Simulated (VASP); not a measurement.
Wanted: the native input for a VASP 6.6.1 run.

```
Task                   : relaxation of shape and atoms at fixed volume
Functional             : LDA
Potentials or basis    : VASP PAW LDA potentials, release 64 (B, N)
Cutoff                 : 600 eV
k mesh                 : 12 × 12 × 6
Occupations            : gaussian, width 0.02 eV
Spin                   : no spin polarisation
Dipole correction      : no
Further INCAR settings : ALGO = Normal; EDIFF = 1e-07; IBRION = 2; EDIFFG = -0.01; NSW = 50; ISIF = 4
```

The structure of BN lies in POSCAR:

```
BN
1.0
    2.4709938091      0.0000000000      0.0000000000
   -1.2354969045      2.1399434113      0.0000000000
    0.0000000000      0.0000000000      4.0898052970
B N
2 2
Direct
    0.6666666667      0.3333333333      0.9995862250
    0.3333333333      0.6666666667      0.4995862250
    0.6666666667      0.3333333333      0.6254137750
    0.3333333333      0.6666666667      0.1254137750
```

The input as run:

INCAR

```
SYSTEM = BN
PREC     = Accurate       ! precision mode
ENCUT    = 600            ! plane-wave cutoff, eV
EDIFF    = 1E-7           ! SCF threshold, eV
ISMEAR   = 0              ! smearing method
SIGMA    = 0.02           ! smearing width, eV
LREAL    = .FALSE.        ! projectors in reciprocal space
LASPH    = .TRUE.         ! aspherical terms in the spheres
NELM     = 120            ! most SCF steps
ALGO     = Normal         ! electronic algorithm
ISIF     = 4              ! what is computed and relaxed
LWAVE    = .FALSE.        ! write WAVECAR
LCHARG   = .FALSE.        ! write CHGCAR
IBRION   = 2              ! ionic algorithm
NSW      = 50             ! ionic steps
EDIFFG   = -0.01          ! ionic threshold
GGA_COMPAT= .FALSE.      
NELMIN   = 4
```

KPOINTS

```
Automatic mesh
0
G
  12 12 6
  0 0 0
```

Potentials or basis: VASP PAW LDA potentials, release 64 (B, N).

Run with:

```bash
$ cat potpaw_LDA.64/B/POTCAR potpaw_LDA.64/N/POTCAR > POTCAR
$ mpirun -np 1 vasp_std > vasp.out
```

Results of the run:

* Energy gained by relaxing: 0.0 meV/atom
* Ionic steps: 3
* Pressure after relaxing: 29.1 GPa
* Band gap on the k mesh: 4.75 eV (least direct gap 8.55 eV)

It took 28 s on 1 thread of Intel Xeon 8481C (shared host), peak memory 0.14 GiB.
